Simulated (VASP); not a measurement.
# Ge (R-3) in VASP: notebook

The runs below take Ge through single point, with LDA.

All numbers are computed with VASP 6.6.1; they aren't measurements. Logs are shortened: lines on timing, memory, paths and dates and some standing lists are left out, and cuts for length are marked.

**1. The cell of the first run**

It takes space group R-3 (No. 148, trigonal). Conventional cell: a = 10.053 Å, b = 10.053 Å, c = 5.390 Å, α = 90.00°, β = 90.00°, γ = 120.00°. Within 3.1 Å of Ge (site symmetry 3) lie 5 Ge at 2.33 to 3.06 Å. Ge (site symmetry 1) has 4 Ge at 2.39 to 2.53 Å within 3.2 Å.

**2. Single point, LDA**

Input file INCAR:

```
PREC = Accurate
ENCUT = 520
EDIFF = 1E-6
ISMEAR = 0
SIGMA = 0.15
LREAL = F
LASPH = T
NELM = 100
ALGO = Normal
ISIF = 2
LWAVE = F
LCHARG = F
GGA = CA
NBANDS = 66
```

Input file KPOINTS:

```
Automatic mesh
0
Gamma
  9 9 9
```

Input file POSCAR:

```
Ge
1.0
    5.0265000000      2.9020511281      1.7966666667
   -5.0265000000      2.9020511281      1.7966666667
    0.0000000000     -5.8041022562      1.7966666667
Ge
8
Direct
    0.7160372198      0.7160372198      0.7160372198
    0.2839627802      0.2839627802      0.2839627802
    0.0289443365      0.7253625346      0.5322921793
    0.5322921793      0.0289443365      0.7253625346
    0.7253625346      0.5322921793      0.0289443365
    0.9710556635      0.2746374654      0.4677078207
    0.4677078207      0.9710556635      0.2746374654
    0.2746374654      0.4677078207      0.9710556635
```

Potentials or basis: VASP PAW LDA potentials, release 64 (Ge_d).

Launch:

```sh
> cat potpaw_LDA.64/Ge_d/POTCAR > POTCAR
> mpirun -np 1 vasp_std > vasp.out
```

OUTCAR:

```text
PREC = Accurate
   ENCUT = 520
   EDIFF = 1E-6
   ISMEAR = 0
   LREAL = F
   LASPH = T
   NELM = 100
   ISIF = 2
   GGA = CA

 ion  position               nearest neighbor table
   1  0.716  0.716  0.716-   2 2.33   4 2.53   3 2.53   5 2.53
   2  0.284  0.284  0.284-   1 2.33   7 2.53   6 2.53   8 2.53
   3  0.029  0.725  0.532-   4 2.39   5 2.39   6 2.48   1 2.53
   4  0.532  0.029  0.725-   5 2.39   3 2.39   7 2.48   1 2.53
   5  0.725  0.532  0.029-   4 2.39   3 2.39   8 2.48   1 2.53
   6  0.971  0.275  0.468-   7 2.39   8 2.39   3 2.48   2 2.53
   7  0.468  0.971  0.275-   8 2.39   6 2.39   4 2.48   2 2.53
   8  0.275  0.468  0.971-   7 2.39   6 2.39   5 2.48   2 2.53

  LATTYP: Found a trigonal (rhomboedric) cell.
 ALAT       =     6.0758220935
 COS(alpha) =    -0.3688355379

  Lattice vectors:

 A1 = (   5.0265000000,   2.9020511281,   1.7966666667)
 A2 = (  -5.0265000000,   2.9020511281,   1.7966666667)
 A3 = (   0.0000000000,  -5.8041022562,   1.7966666667)

Analysis of symmetry for initial positions (statically):
=====================================================================
 Subroutine PRICEL returns:
 Original cell was already a primitive cell.

 Routine SETGRP: Setting up the symmetry group for a
 trigonal (rhombohedral) supercell.

 Subroutine GETGRP returns: Found  6 space group operations
 (whereof  6 operations were pure point group operations)
 out of a pool of 12 trial point group operations.

The static configuration has the point symmetry S_6 .

Analysis of symmetry for dynamics (positions and initial velocities):
=====================================================================
 Subroutine PRICEL returns:
 Original cell was already a primitive cell.

 Routine SETGRP: Setting up the symmetry group for a
 trigonal (rhombohedral) supercell.

 Subroutine GETGRP returns: Found  6 space group operations
 (whereof  6 operations were pure point group operations)
 out of a pool of 12 trial point group operations.

The dynamic configuration has the point symmetry S_6 .

 Subroutine INISYM returns: Found  6 space group operations
 (whereof  6 operations are pure point group operations),
 and found     1 'primitive' translations

----------------------------------------------------------------------------------------

                                     Primitive cell

  volume of cell :     157.2496

  direct lattice vectors                    reciprocal lattice vectors
     5.026500000  2.902051128  1.796666667     0.099472794  0.057430645  0.185528757
    -5.026500000  2.902051128  1.796666667    -0.099472794  0.057430645  0.185528757
     0.000000000 -5.804102256  1.796666667     0.000000000 -0.114861289  0.185528757

  length of vectors
     6.075822093  6.075822093  6.075822093     0.218206405  0.218206405  0.218206405

  position of ions in fractional coordinates (direct lattice)
     0.716037220  0.716037220  0.716037220
     0.283962780  0.283962780  0.283962780
     0.028944336  0.725362535  0.532292179
     0.532292179  0.028944336  0.725362535
     0.725362535  0.532292179  0.028944336
     0.971055664  0.274637465  0.467707821
     0.467707821  0.971055664  0.274637465
     0.274637465  0.467707821  0.971055664

  ion indices of the primitive-cell ions
   primitive index   ion index
                 1           1
                 2           2
                 3           3
                 4           4
                 5           5
                 6           6
                 7           7
                 8           8

----------------------------------------------------------------------------------------

 KPOINTS: Automatic mesh

Automatic generation of k-mesh.
 Grid dimensions read from file:
 generate k-points for:    9    9    9

 Generating k-lattice:

  Cartesian coordinates                     Fractional coordinates (reciprocal lattice)
     0.011052533  0.006381183  0.020614306     0.111111111  0.000000000  0.000000000
    -0.011052533  0.006381183  0.020614306     0.000000000  0.111111111  0.000000000
     0.000000000 -0.012762365  0.020614306     0.000000000  0.000000000  0.111111111

  Length of vectors
     0.024245156  0.024245156  0.024245156

  Shift w.r.t. Gamma in fractional coordinates (k-lattice)
     0.000000000  0.000000000  0.000000000

 Subroutine IBZKPT returns following result:
 ===========================================

 Found    125 irreducible k-points:

 Following reciprocal coordinates:
            Coordinates               Weight
  0.000000  0.000000  0.000000      1.000000
  0.111111  0.000000  0.000000      6.000000
  0.222222 -0.000000  0.000000      6.000000
  0.333333  0.000000  0.000000      6.000000
  0.444444 -0.000000  0.000000      6.000000
  0.111111  0.111111  0.000000      6.000000
[... 16 lines left out ...]
  0.444444  0.222222  0.000000      6.000000
 -0.444444  0.000000 -0.222222      6.000000
 [... further k-points ...]
   k-points           NKPTS =    125   k-points in BZ     NKDIM =    125   number of bands    NBANDS=     66
   number of dos      NEDOS =    301   number of ions     NIONS =      8
   total plane-waves  NPLWV = 110592
   dimension x,y,z NGX =    48 NGY =   48 NGZ =   48
   dimension x,y,z NGXF=    96 NGYF=   96 NGZF=   96
   ions per type =               8
   NGX,Y,Z   is equivalent  to a cutoff of  13.13, 13.13, 13.13 a.u.
   NGXF,Y,Z  is equivalent  to a cutoff of  26.27, 26.27, 26.27 a.u.
 SYSTEM =  unknown system
   PREC   = accura    normal or accurate (medium, high low for compatibility)
   ISTART =      0    job   : 0-new  1-cont  2-samecut
   ICHARG =      2    charge: 1-file 2-atom 10-const
   ISPIN  =      1    spin polarized calculation?
   LNONCOLLINEAR =      F non collinear calculations
   LSORBIT =      F    spin-orbit coupling
   LASPH  =      T    aspherical Exc in radial PAW
   ENCUT  =  520.0 eV  38.22 Ry    6.18 a.u.  11.30 11.30 11.30*2*pi/ulx,y,z
   NELM   =    100;   NELMIN=  2; NELMDL= -5     # of ELM steps
   EDIFF  = 0.1E-05   stopping-criterion for ELM
   LREAL  =      F    real-space projection
   EDIFFG = 0.1E-04   stopping-criterion for IOM
   NSW    =      0    number of steps for IOM
   IBRION =     -1    ionic relax: 0-MD 1-quasi-New 2-CG
   NFREE  =      0    steps in history (QN), initial steepest desc. (CG)
   ISIF   =      2    stress and relaxation
   ISYM   =      2    0-nonsym 1-usesym 2-fastsym
   POTIM  = 0.5000    time-step for ionic-motion
   TEBEG  =    0.0;   TEEND  =   0.0 temperature during run
   PSTRESS=    0.0 pullay stress
   NELECT =     112.0000    total number of electrons
   NUPDOWN=      -1.0000    fix difference up-down
   EMIN   =  10.00;   EMAX   =-10.00  energy-range for DOS
   EFERMI =   0.00;   METHOD = LEGACY
   ISMEAR =     0;   SIGMA  =   0.15  broadening in eV -4-tet -1-fermi 0-gaus
   EFERMI_NEDOS =   21; number of points for ismear=-14 and -15
   IALGO  =     38    algorithm
   IMIX   =      4    mixing-type and parameters
     AMIX     =   0.40;   BMIX     =  1.00
     AMIX_MAG =   1.60;   BMIX_MAG =  1.00
  volume/ion in A,a.u.               =      19.66       132.65
  Fermi-wavevector in a.u.,A,eV,Ry     =   1.462012  2.762802 29.082177  2.137480
  Thomas-Fermi vector in A             =   2.578276
   LORBIT       =      0    0 simple, 1 ext, 2 COOP (PROOUT), +10 PAW based schemes
   GGA     = CA    functional components
   LHFCALC =     F    Hartree Fock is set to
   AEXX    =    0.0000 exact exchange contribution
   IVDW    =     0    specifies the selected vdW correction
   LEPSILON=     F    determine dielectric tensor
   LRPA    =     F    only Hartree local field effects (RPA)
 non-spin polarized calculation
 Gauss-broadening in eV      SIGMA  =   0.15
  energy-cutoff  :      520.00
  volume of cell :      157.25
 maximum number of plane-waves:      4267
 NGX is ok and might be reduce to    48

 number of electron     112.0000001 magnetization

 Free energy of the ion-electron system (eV)
  ---------------------------------------------------
  ext. energy  EPLUGINS =         0.00000000
  ---------------------------------------------------
  free energy    TOTEN  =       -40.07511561 eV

  energy without entropy =      -40.06067231  energy(sigma->0) =      -40.06789396

 E-fermi :   5.7717     XC(G=0): -11.1459

 val. band max:        5.7451058027   @ k =  -0.3333   0.4444   0.3333
 cond. band min:       5.8013557392   @ k =   0.4444  -0.1111  -0.3333
 fundamental gap:      0.0562499365
 Fermi energy:         5.7717190068

 k-point     1 :       0.0000    0.0000    0.0000
  band No.  band energies     occupation
      1     -19.0626      2.00000
      2     -19.0160      2.00000
      3     -19.0160      2.00000
      4     -18.9917      2.00000
      5     -18.9917      2.00000
      6     -18.9721      2.00000
[... 58 lines left out ...]
     65      11.4692      0.00000
     66      12.3001      0.00000

 k-point     2 :       0.1111    0.0000    0.0000
  band No.  band energies     occupation
      1     -19.0595      2.00000
      2     -19.0156      2.00000
      3     -19.0145      2.00000
      4     -18.9937      2.00000
      5     -18.9900      2.00000
      6     -18.9728      2.00000
[... 58 lines left out ...]
     65      11.2944      0.00000
     66      11.6643      0.00000

 k-point     3 :       0.2222   -0.0000    0.0000
  band No.  band energies     occupation
      1     -19.0518      2.00000
      2     -19.0144      2.00000
      3     -19.0111      2.00000
      4     -18.9977      2.00000
      5     -18.9848      2.00000
      6     -18.9747      2.00000
[... 1438 lines left out ...]
     65      10.7068      0.00000
     66      11.0456      0.00000

 k-point    24 :      -0.4444    0.0000   -0.2222
  band No.  band energies     occupation
      1     -19.0454      2.00000
      2     -19.0137      2.00000
      3     -19.0051      2.00000
      4     -18.9998      2.00000
      5     -18.9770      2.00000
      6     -18.9567      2.00000
[... 58 lines left out ...]
     65      10.6518      0.00000
     66      11.1906      0.00000

 [... further k-points ...]

------------------------ aborting loop because EDIFF is reached ----------------------------------------

  FORCE on cell =-STRESS in cart. coord.  units (eV):
  Direction    XX          YY          ZZ          XY          YZ          ZX
  --------------------------------------------------------------------------------------
  -------------------------------------------------------------------------------------
  Total       -2.5759422     -2.5759422     12.5821995      0.0000000      0.0000000      0.0000000
  in kB      -26.2456409    -26.2456409    128.1969352      0.0000005      0.0000000      0.0000000
  external PRESSURE =      25.2352178 kB  Pullay stress =       0.0000000 kB

 VOLUME and BASIS-vectors are now :
 -----------------------------------------------------------------------------
  energy-cutoff  :      520.00
  volume of cell :      157.25
      direct lattice vectors                 reciprocal lattice vectors
     5.026500000  2.902051128  1.796666667     0.099472794  0.057430645  0.185528757
    -5.026500000  2.902051128  1.796666667    -0.099472794  0.057430645  0.185528757
     0.000000000 -5.804102256  1.796666667     0.000000000 -0.114861289  0.185528757

 POSITION                                       TOTAL-FORCE (eV/Angst)
 -----------------------------------------------------------------------------------
      0.00000      0.00000      3.85944         0.000000      0.000000      1.428686
      0.00000      0.00000      1.53056         0.000000      0.000000     -1.428686
     -3.50055     -0.90044      2.31159        -0.024607     -0.720168      0.004655
      2.53008     -2.58134      2.31159         0.635988      0.338774      0.004655
      0.97047      3.48178      2.31159        -0.611381      0.381394      0.004655
      3.50055      0.90044      3.07841         0.024607      0.720168     -0.004655
     -2.53008      2.58134      3.07841        -0.635988     -0.338774     -0.004655
     -0.97047     -3.48178      3.07841         0.611381     -0.381394     -0.004655
 -----------------------------------------------------------------------------------
    total drift:                               -0.000000      0.000000      0.000000

  FREE ENERGIE OF THE ION-ELECTRON SYSTEM (eV)
  ---------------------------------------------------
  free  energy   TOTEN  =       -40.0751156075 eV

  energy  without entropy=      -40.0606723091  energy(sigma->0) =      -40.06789396
```

Run time: 13 min. Hardware: 1 thread of Intel Xeon 6975P-C (Granite Rapids), shared host; peak memory 0.85 GiB.

Results:

* Free energy: -40.0751 eV
* Pressure: 2.5 GPa
* Largest force: 1.429 eV/Å
* Band gap on the k mesh: zero (bands 56 and 57 overlap by 0.43 eV)

Forces in eV/Å, atoms in the order of the input:
```
Ge   0.000  0.000  1.429
Ge   0.000  0.000 -1.429
Ge  -0.025 -0.720  0.005
Ge   0.636  0.339  0.005
Ge  -0.611  0.381  0.005
Ge   0.025  0.720 -0.005
Ge  -0.636 -0.339 -0.005
Ge   0.611 -0.381 -0.005
```

Stress tensor (GPa, compression positive):
```
-2.62  0.00  0.00
 0.00 -2.62  0.00
 0.00  0.00 12.82
```

Caveat: the stress differs along the axes, from -3 to 13 GPa; semilocal functionals underestimate gaps, and a narrow one can read as zero; forces of over 1 eV/Å act on the atoms, so gaps and moduli don't describe the material at rest.

**3. Single point, LDA**

This run uses another cell than the first one, of 20.56 Å³/atom.

Input file INCAR:

```
PREC     = Accurate       # precision mode
ENCUT    = 520            # plane-wave cutoff, eV
EDIFF    = 1E-6           # SCF threshold, eV
ISMEAR   = 0              # smearing method
SIGMA    = 0.15           # smearing width, eV
LREAL    = F              # projectors in reciprocal space
LASPH    = T              # aspherical terms in the spheres
NELM     = 60             # most SCF steps
ALGO     = Normal         # electronic algorithm
ISIF     = 2              # what is computed and relaxed
LWAVE    = F              # write WAVECAR
LCHARG   = F              # write CHGCAR
NBANDS   = 66             # bands
```

Input file KPOINTS:

```
regular mesh
0
Gamma
  9 9 9
```

Edit POSCAR of step 2 so:

```diff
@@ -2,5 +2,5 @@
 1.0
-    5.0265000000      2.9020511281      1.7966666667
-   -5.0265000000      2.9020511281      1.7966666667
-    0.0000000000     -5.8041022562      1.7966666667
+    5.0753000000      2.9302258212      1.8431333333
+   -5.0753000000      2.9302258212      1.8431333333
+    0.0000000000     -5.8604516424      1.8431333333
 Ge
```

Potentials or basis: VASP PAW LDA potentials, release 64 (Ge_d).

Launch:

```sh
> cat potpaw_LDA.64/Ge_d/POTCAR > POTCAR
> mpirun -np 1 vasp_std > vasp.out
```

Wall time 11 min (1 thread of Intel Xeon 6975P-C (Granite Rapids), shared host); peak memory 0.87 GiB.

Results (log left out):

| Item | Value |
| --- | --- |
| Free energy | -40.2454 eV |
| Pressure | -1.4 GPa |
| Largest force | 0.939 eV/Å |
| Band gap on the k mesh | zero (bands 56 and 57 overlap by 0.45 eV) |

Forces in eV/Å, atoms in the order of the input:
```
Ge   0.000  0.000  0.939
Ge   0.000  0.000 -0.939
Ge   0.067 -0.540 -0.067
Ge   0.434  0.328 -0.067
Ge  -0.501  0.211 -0.067
Ge  -0.067  0.540  0.067
Ge  -0.434 -0.328  0.067
Ge   0.501 -0.211  0.067
```

Stress tensor (GPa, compression positive):
```
-5.27  0.00  0.00
 0.00 -5.27  0.00
 0.00  0.00  6.30
```

Levels at points of the mesh, in eV from the Fermi level:
```
           k point  band 54  band 55  band 56  band 57  band 58  band 59
(0.00, 0.00, 0.00)    -0.96    -0.96    -0.60     1.65     1.99     1.99
```

Caveat: the stress differs along the axes, from -5 to 6 GPa; semilocal functionals underestimate gaps, and a narrow one can read as zero.

**4. Single point, LDA**

This run uses another cell than the first one, of 18.02 Å³/atom.

Input file INCAR:

```
PREC = Accurate
ENCUT = 520
EDIFF = 1E-7
ISMEAR = 0
SIGMA = 0.15
LREAL = False
LASPH = True
NELM = 80
ALGO = Fast
ISIF = 2
LWAVE = False
LCHARG = False
GGA = CA
NBANDS = 66
```

KPOINTS is that of step 3.

Edit POSCAR of step 3 so:

```diff
@@ -2,5 +2,5 @@
 1.0
-    5.0753000000      2.9302258212      1.8431333333
-   -5.0753000000      2.9302258212      1.8431333333
-    0.0000000000     -5.8604516424      1.8431333333
+    4.6361000000      2.6766535830      1.9360574366
+   -4.6361000000      2.6766535830      1.9360574366
+    0.0000000000     -5.3533071660      1.9360574366
 Ge
```

Launch:

```sh
> cat potpaw_LDA.64/Ge_d/POTCAR > POTCAR
> mpirun -np 1 vasp_std > vasp.out
```

It took 35 min on 1 thread of Oxide Virtual Turin-like, shared host; peak memory 0.72 GiB.

Results (log left out):

- Free energy: -39.9929 eV
- Pressure: 10.8 GPa
- Largest force: 0.717 eV/Å
- Band gap on the k mesh: zero (bands 56 and 57 overlap by 0.60 eV)

Forces in eV/Å, atoms in the order of the input:
```
Ge   0.000  0.000 -0.260
Ge   0.000  0.000  0.260
Ge  -0.210  0.608  0.316
Ge  -0.421 -0.486  0.316
Ge   0.632 -0.122  0.316
Ge   0.210 -0.608 -0.316
Ge   0.421  0.486 -0.316
Ge  -0.632  0.122 -0.316
```

Stress tensor (GPa, compression positive):
```
14.21  0.00  0.00
 0.00 14.21  0.00
 0.00  0.00  3.94
```

Levels at points of the mesh, in eV from the Fermi level:
```tsv
k point	band 53	band 54	band 55	band 56	band 57	band 58	band 59	band 60
(0.00, 0.00, 0.00)	-4.40	-1.55	-1.55	-0.94	1.66	1.98	1.98	4.58
```

Caveat: the stress differs along the axes, from 4 to 14 GPa; semilocal functionals underestimate gaps, and a narrow one can read as zero.

[end of part 1 of 2]

The gap in the log of VASP goes by the Fermi energy; the results here count the filled bands.